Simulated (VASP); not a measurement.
A run of VASP 6.6.1 is set up as follows.

The input INCAR:

```
ALGO     = Normal         # electronic algorithm
EDIFF    = 1E-6           # SCF threshold, eV
ENCUT    = 520            # plane-wave cutoff, eV
GGA      = PE             # functional
ISIF     = 2              # what is computed and relaxed
ISMEAR   = -1             # smearing method
LASPH    = T              # aspherical terms in the spheres
LCHARG   = F              # write CHGCAR
LREAL    = F              # projectors in reciprocal space
LWAVE    = F              # write WAVECAR
NBANDS   = 16             # bands
NELM     = 100            # most SCF steps
PREC     = Accurate       # precision mode
SIGMA    = 0.06122561905347299 # smearing width, eV
```

KPOINTS

```
k-points
0
Gamma
  23 23 23
```

The input POSCAR:

```
MnO
1.0
    0.0000000000      2.0386942538      2.0386942538
    2.0386942538      0.0000000000      2.0386942538
    2.0386942538      2.0386942538      0.0000000000
Mn O
1 1
Direct
    0.0000000000      0.0000000000      0.0000000000
    0.5000000000      0.5000000000      0.5000000000
```

Potentials or basis: VASP PAW PBE potentials, release 64 (Mn_pv, O).

Run with:

```bash
$ cat potpaw_PBE.64/Mn_pv/POTCAR potpaw_PBE.64/O/POTCAR > POTCAR
$ mpirun -np 1 vasp_std > vasp.out
```

(1) Estimate the pressure.

(2) Estimate the band gap on the k mesh.

## Answers

(1) 6.2 GPa.

(2) zero (an odd number of electrons rules out a gap without spin polarisation).

Caveat: the cell stands under pressure; an odd number of electrons without spin polarisation forces a metal; a magnetic or distorted state may lie lower; the run has no spin polarisation; semilocal functionals often make such compounds metallic where correlation or magnetic order opens a gap, which also shifts bond lengths.

The PBE single point behind this (2 atoms in its input) took 2.1 min (wall time) on one MPI rank of Intel Xeon 8259CL. The host was shared, so the time is rough.
